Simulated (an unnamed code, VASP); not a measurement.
# One calculation of Cs2RhC, two programs

Contents of INCAR:

```
SYSTEM = Cs2RhC
ALGO = Normal
EDIFF = 1E-6
EDIFFG = -0.04
ENCUT = 600
GGA = PE
IBRION = 2
ISIF = 3
ISMEAR = 0
LASPH = .True.
LCHARG = .False.
LREAL = .False.
LWAVE = .False.
NELM = 100
NSW = 90
PREC = Accurate
SIGMA = 0.1
```

KPOINTS

```
k-points
0
Gamma
  6 6 4
  0 0 0
```

Contents of POSCAR:

```
Cs2RhC
1.0
    4.7622561600      0.0000000000      0.0000000000
   -2.3811280800      4.1242348100      0.0000000000
    0.0000000000      0.0000000000      4.0101970400
Cs Rh C
2 1 1
Direct
    0.3333333300      0.6666666700      0.0000000000
    0.6666666700      0.3333333300      0.0000000000
    0.0000000000      0.0000000000      0.5000000000
    0.0000000000      0.0000000000      0.0000000000
```

Input for the unnamed code:

```yaml
crystal:
  lattice:
    - [4.76225616, 0.0, 0.0]
    - [-2.38112808, 4.12423481, 0.0]
    - [0.0, 0.0, 4.01019704]
  atoms:
    - { symbol: Cs, position: [0.33333333, 0.66666667, 0.0] }
    - { symbol: Cs, position: [0.66666667, 0.33333333, 0.0] }
    - { symbol: Rh, position: [0.0, 0.0, 0.5] }
    - { symbol: C, position: [0.0, 0.0, 0.0] }
basis:
  ecutwfc: 420
kpoints:
  mp_grid: { grid: [6, 6, 4] }
hamiltonian:
  xc: pbe
scf:
  occupations: { method: gaussian, width: 0.1 }
  lower_state_search: "off"
output:
  forces: true
  stress: true
  eigenvalues: true
relax:
  adjacent_minimum: "off"
  f_tol: 0.04
  max_steps: 70
  cell: { stress_tol: 0.4 }
```

Alike in both runs: task relaxation of cell and atoms; functional PBE; k mesh 6 × 6 × 4; occupations gaussian, width 0.1 eV; no spin polarisation.

```csv
,VASP,unnamed code
version,VASP 6.6.1,unnamed code
potentials or method,"VASP PAW PBE potentials, release 64 (Cs_sv, Rh_pv, C), cutoff 600 eV","scalar-relativistic, plane waves, PAW"
valence electrons in the cell,37,39
```

The unnamed code gave:

| Item | Value |
| --- | --- |
| gap on the k mesh at the Fermi level, each at its own relaxed structure (eV) | none |
| relaxed volume (Å³/atom) | 30.68 |
| relaxed cell length with the largest relative difference (Å) | 6.063 |

Task: What did VASP give for the same quantities?

Result: gap on the k mesh at the Fermi level, each at its own relaxed structure (eV): none; relaxed volume (Å³/atom): 30.82; relaxed cell length with the largest relative difference (Å): 6.078.

A gap of «none» marks a metal or a gap that the smearing closes. VASP's potentials hold 37 valence electrons a cell and the unnamed code's 39, so a difference there can come from the potentials and not from the codes.

The k mesh is coarse, so the values compare programs but aren't converged. Neither program's run includes spin-orbit coupling. Noted on VASP's run: the volume moved by over 15 %.

Cost of the runs:

- unnamed code: 24 s of wall time on 1 thread of an Intel Xeon 6975P-C (Granite Rapids), started by `dft run input.yaml --threads 1 --pin off --max-ram 2048MiB --backend cpu --events-out ev --progress --plain --runs-dir out`.

Each time is that of a single run on a host shared with other jobs, which can slow it. The unnamed code's time covers its whole relaxation, of 11 steps. The unnamed code was a development build.
